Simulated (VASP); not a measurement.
# ZnSe (F-43m) in VASP: a series of runs

Runs on ZnSe. Level: LDA. Tasks: single point, relaxation of cell and atoms.

Program: VASP 6.6.1. These are calculated values, not measurements. Logs are shortened: lines on timing, memory, paths and dates and some standing lists are left out, and cuts for length are marked.

## Step 1: The cell of the first run

The structure is cubic, space group F-43m (No. 216). The conventional cell has a = 5.594 Å, b = 5.594 Å, c = 5.594 Å, α = 90.00°, β = 90.00°, γ = 90.00°. Within 3.2 Å of Zn (site symmetry -43m) lie 4 Se at 2.42 Å. Se (site symmetry -43m) has 4 Zn at 2.42 Å within 3.2 Å.

## Step 2: Single point, LDA

File INCAR:

```
PREC = Accurate
ENCUT = 500
EDIFF = 1E-6
ISMEAR = 0
SIGMA = 0.01
LREAL = False
LASPH = True
NELM = 120
ALGO = Normal
ISIF = 2
LWAVE = False
LCHARG = False
GGA = CA
NBANDS = 16
GGA_COMPAT = False
```

File KPOINTS:

```
Automatic mesh
0
Gamma
  8 8 8
```

File POSCAR:

```
ZnSe
1.0
    0.0000000000      2.7970408430      2.7970408430
    2.7970408430      0.0000000000      2.7970408430
    2.7970408430      2.7970408430      0.0000000000
Zn Se
1 1
Direct
    0.0000000000      0.0000000000      0.0000000000
    0.7500000000      0.7500000000      0.7500000000
```

Potentials or basis: VASP PAW LDA potentials, release 64 (Zn, Se).

Command:

```console
$ cat potpaw_LDA.64/Zn/POTCAR potpaw_LDA.64/Se/POTCAR > POTCAR
$ mpirun -np 1 vasp_std > vasp.out
```

OUTCAR:

```text
PREC = Accurate
   ENCUT = 500
   EDIFF = 1E-6
   ISMEAR = 0
   LREAL = False
   LASPH = True
   NELM = 120
   ISIF = 2
   GGA = CA

 ion  position               nearest neighbor table
   1  0.000  0.000  0.000-   2 2.42   2 2.42   2 2.42   2 2.42
   2  0.750  0.750  0.750-   1 2.42   1 2.42   1 2.42   1 2.42

  LATTYP: Found a face centered cubic cell.
 ALAT       =     5.5940816860

  Lattice vectors:

 A1 = (   0.0000000000,   2.7970408430,   2.7970408430)
 A2 = (   2.7970408430,   0.0000000000,   2.7970408430)
 A3 = (   2.7970408430,   2.7970408430,   0.0000000000)

Analysis of symmetry for initial positions (statically):
=====================================================================
 Subroutine PRICEL returns:
 Original cell was already a primitive cell.

 Routine SETGRP: Setting up the symmetry group for a
 face centered cubic supercell.

 Subroutine GETGRP returns: Found 24 space group operations
 (whereof 24 operations were pure point group operations)
 out of a pool of 48 trial point group operations.

The static configuration has the point symmetry T_d .

Analysis of symmetry for dynamics (positions and initial velocities):
=====================================================================
 Subroutine PRICEL returns:
 Original cell was already a primitive cell.

 Routine SETGRP: Setting up the symmetry group for a
 face centered cubic supercell.

 Subroutine GETGRP returns: Found 24 space group operations
 (whereof 24 operations were pure point group operations)
 out of a pool of 48 trial point group operations.

The dynamic configuration has the point symmetry T_d .

 Subroutine INISYM returns: Found 24 space group operations
 (whereof 24 operations are pure point group operations),
 and found     1 'primitive' translations

----------------------------------------------------------------------------------------

                                     Primitive cell

  volume of cell :      43.7649

  direct lattice vectors                    reciprocal lattice vectors
     0.000000000  2.797040843  2.797040843    -0.178760350  0.178760350  0.178760350
     2.797040843  0.000000000  2.797040843     0.178760350 -0.178760350  0.178760350
     2.797040843  2.797040843  0.000000000     0.178760350  0.178760350 -0.178760350

  length of vectors
     3.955613095  3.955613095  3.955613095     0.309622009  0.309622009  0.309622009

  position of ions in fractional coordinates (direct lattice)
     0.000000000  0.000000000  0.000000000
     0.750000000  0.750000000  0.750000000
[... 72 lines left out ...]
   LNONCOLLINEAR =      F non collinear calculations
   LSORBIT =      F    spin-orbit coupling
   LASPH  =      T    aspherical Exc in radial PAW
   ENCUT  =  500.0 eV  36.75 Ry    6.06 a.u.   7.21  7.21  7.21*2*pi/ulx,y,z
   NELM   =    120;   NELMIN=  2; NELMDL= -5     # of ELM steps
   EDIFF  = 0.1E-05   stopping-criterion for ELM
   LREAL  =      F    real-space projection
   EDIFFG = 0.1E-04   stopping-criterion for IOM
   NSW    =      0    number of steps for IOM
   IBRION =     -1    ionic relax: 0-MD 1-quasi-New 2-CG
   NFREE  =      0    steps in history (QN), initial steepest desc. (CG)
   ISIF   =      2    stress and relaxation
   ISYM   =      2    0-nonsym 1-usesym 2-fastsym
   POTIM  = 0.5000    time-step for ionic-motion
   TEBEG  =    0.0;   TEEND  =   0.0 temperature during run
   PSTRESS=    0.0 pullay stress
   NELECT =      18.0000    total number of electrons
   NUPDOWN=      -1.0000    fix difference up-down
   EMIN   =  10.00;   EMAX   =-10.00  energy-range for DOS
   EFERMI =   0.00;   METHOD = LEGACY
   ISMEAR =     0;   SIGMA  =   0.01  broadening in eV -4-tet -1-fermi 0-gaus
   EFERMI_NEDOS =   21; number of points for ismear=-14 and -15
   IALGO  =     38    algorithm
   IMIX   =      4    mixing-type and parameters
     AMIX     =   0.40;   BMIX     =  1.00
     AMIX_MAG =   1.60;   BMIX_MAG =  1.00
  volume/ion in A,a.u.               =      21.88       147.67
  Fermi-wavevector in a.u.,A,eV,Ry     =   1.217466  2.300677 20.166876  1.482224
  Thomas-Fermi vector in A             =   2.352785
   LORBIT       =      0    0 simple, 1 ext, 2 COOP (PROOUT), +10 PAW based schemes
   GGA     = CA    functional components
   LHFCALC =     F    Hartree Fock is set to
   AEXX    =    0.0000 exact exchange contribution
   IVDW    =     0    specifies the selected vdW correction
   LEPSILON=     F    determine dielectric tensor
   LRPA    =     F    only Hartree local field effects (RPA)
 non-spin polarized calculation
 Gauss-broadening in eV      SIGMA  =   0.01
  energy-cutoff  :      500.00
  volume of cell :       43.76
 maximum number of plane-waves:      1139
 NGX is ok and might be reduce to    30

 number of electron      17.9999989 magnetization

 Free energy of the ion-electron system (eV)
  ---------------------------------------------------
  ext. energy  EPLUGINS =         0.00000000
  ---------------------------------------------------
  free energy    TOTEN  =        -7.37114946 eV

  energy without entropy =       -7.37114946  energy(sigma->0) =       -7.37114946

 E-fermi :   1.9792     XC(G=0):  -9.8737

 val. band max:        1.8594621087   @ k =   0.0000   0.0000   0.0000
 cond. band min:       3.0891460594   @ k =   0.0000   0.0000   0.0000
 fundamental gap:      1.2296839508
 Fermi energy:         1.9792044728

 k-point     1 :       0.0000    0.0000    0.0000
  band No.  band energies     occupation
      1     -11.6889      2.00000
      2      -4.9675      2.00000
      3      -4.9675      2.00000
      4      -4.9675      2.00000
      5      -4.5725      2.00000
      6      -4.5725      2.00000
[... 433 lines left out ...]
      3      -4.8178      2.00000
      4      -4.6107      2.00000
      5      -4.5654      2.00000
      6      -4.3406      2.00000
[... 8 lines left out ...]
     15      14.6067      0.00000
     16      15.4678      0.00000

 [... further k-points ...]
[... 5 lines left out ...]
  --------------------------------------------------------------------------------------
  -------------------------------------------------------------------------------------
  Total       -0.1764357     -0.1764357     -0.1764357      0.0000000     -0.0000000      0.0000000
  in kB       -6.4590811     -6.4590811     -6.4590811      0.0000000     -0.0000000      0.0000000
  external PRESSURE =      -6.4590811 kB  Pullay stress =       0.0000000 kB

 VOLUME and BASIS-vectors are now :
 -----------------------------------------------------------------------------
  energy-cutoff  :      500.00
  volume of cell :       43.76
      direct lattice vectors                 reciprocal lattice vectors
     0.000000000  2.797040843  2.797040843    -0.178760350  0.178760350  0.178760350
     2.797040843  0.000000000  2.797040843     0.178760350 -0.178760350  0.178760350
     2.797040843  2.797040843  0.000000000     0.178760350  0.178760350 -0.178760350

 POSITION                                       TOTAL-FORCE (eV/Angst)
 -----------------------------------------------------------------------------------
      0.00000      0.00000      0.00000         0.000000      0.000000      0.000000
      4.19556      4.19556      4.19556        -0.000000     -0.000000     -0.000000
 -----------------------------------------------------------------------------------
    total drift:                                0.000000      0.000000     -0.000000

  FREE ENERGIE OF THE ION-ELECTRON SYSTEM (eV)
  ---------------------------------------------------
  free  energy   TOTEN  =        -7.3711494625 eV

  energy  without entropy=       -7.3711494625  energy(sigma->0) =       -7.37114946
```

Wall time 20 s (1 thread of AMD EPYC (Zen 3), shared host); peak memory 0.12 GiB.

What came out:

```
Free energy            : -7.3711 eV
Pressure               : -0.6 GPa
Band gap on the k mesh : 1.23 eV
```

## Step 3: Single point, LDA

This run uses another cell than the first one, of 20.09 Å³/atom.

File INCAR:

```
SYSTEM = ZnSe
  ALGO = Normal
  EDIFF = 1E-6
  ENCUT = 500
  GGA_COMPAT = .False.
  ISIF = 2
  ISMEAR = 0
  LASPH = .True.
  LCHARG = .True.
  LELF = .True.
  LREAL = .False.
  LVHAR = .True.
  LWAVE = .False.
  NBANDS = 16
  NELM = 120
  PREC = Accurate
  SIGMA = 0.01
```

File KPOINTS:

```
k-points
0
Gamma
  10 10 10
  0 0 0
```

File POSCAR:

```
ZnSe
1.0
    0.0000000000      2.7184863105      2.7184863105
    2.7184863105      0.0000000000      2.7184863105
    2.7184863105      2.7184863105      0.0000000000
Zn Se
1 1
Direct
    0.0000000000      0.0000000000      0.0000000000
    0.7500000000      0.7500000000      0.7500000000
```

Potentials or basis: VASP PAW LDA potentials, release 64 (Zn, Se).

Command:

```console
$ cat potpaw_LDA.64/Zn/POTCAR potpaw_LDA.64/Se/POTCAR > POTCAR
$ mpirun -np 1 vasp_std > vasp.out
```

OUTCAR:

```text
SYSTEM = ZnSe
   EDIFF = 1E-6
   ENCUT = 500
   ISIF = 2
   ISMEAR = 0
   LASPH = .True.
   LREAL = .False.
   NELM = 120
   PREC = Accurate

 ion  position               nearest neighbor table
   1  0.000  0.000  0.000-   2 2.35   2 2.35   2 2.35   2 2.35
   2  0.750  0.750  0.750-   1 2.35   1 2.35   1 2.35   1 2.35

  LATTYP: Found a face centered cubic cell.
 ALAT       =     5.4369726210

  Lattice vectors:

 A1 = (   0.0000000000,   2.7184863105,   2.7184863105)
[... 642 lines left out ...]
------------------------ aborting loop because EDIFF is reached ----------------------------------------

  FORCE on cell =-STRESS in cart. coord.  units (eV):
  Direction    XX          YY          ZZ          XY          YZ          ZX
  --------------------------------------------------------------------------------------
  -------------------------------------------------------------------------------------
  Total        1.6223490      1.6223490      1.6223490      0.0000000     -0.0000000      0.0000000
  in kB       64.6909322     64.6909322     64.6909322      0.0000000     -0.0000000      0.0000000
  external PRESSURE =      64.6909322 kB  Pullay stress =       0.0000000 kB

 VOLUME and BASIS-vectors are now :
 -----------------------------------------------------------------------------
  energy-cutoff  :      500.00
  volume of cell :       40.18
      direct lattice vectors                 reciprocal lattice vectors
     0.000000000  2.718486310  2.718486310    -0.183925885  0.183925885  0.183925885
     2.718486310  0.000000000  2.718486310     0.183925885 -0.183925885  0.183925885
     2.718486310  2.718486310  0.000000000     0.183925885  0.183925885 -0.183925885

 POSITION                                       TOTAL-FORCE (eV/Angst)
 -----------------------------------------------------------------------------------
      0.00000      0.00000      0.00000        -0.000000     -0.000000     -0.000000
      4.07773      4.07773      4.07773         0.000000      0.000000      0.000000
 -----------------------------------------------------------------------------------
    total drift:                                0.000000      0.000000     -0.000000

  FREE ENERGIE OF THE ION-ELECTRON SYSTEM (eV)
  ---------------------------------------------------
  free  energy   TOTEN  =        -7.3125370278 eV

  energy  without entropy=       -7.3125370278  energy(sigma->0) =       -7.31253703
```

stdout:

```text
POSCAR found type information on POSCAR ZnSe
 POSCAR found :  2 types and       2 ions
 scaLAPACK will be used
 LDA part: xc-table for (Slater(with rela. corr.)+CA(PZ))
 , standard interpolation
 POSCAR, INCAR and KPOINTS ok, starting setup
 FFT: planning ... GRIDC
 FFT: planning ... GRID_SOFT
 FFT: planning ... GRID
 WAVECAR not read
 entering main loop
```

It took 24 s on 1 thread of Intel Xeon 8481C, shared host; peak memory 0.16 GiB.

Results:

```yaml
Free_energy: -7.3125 eV
Pressure: 6.5 GPa
Band_gap_on_the_k_mesh: 1.60 eV
```

Caveat: the cell stands under pressure.

(Continued in part 2 of 2.)
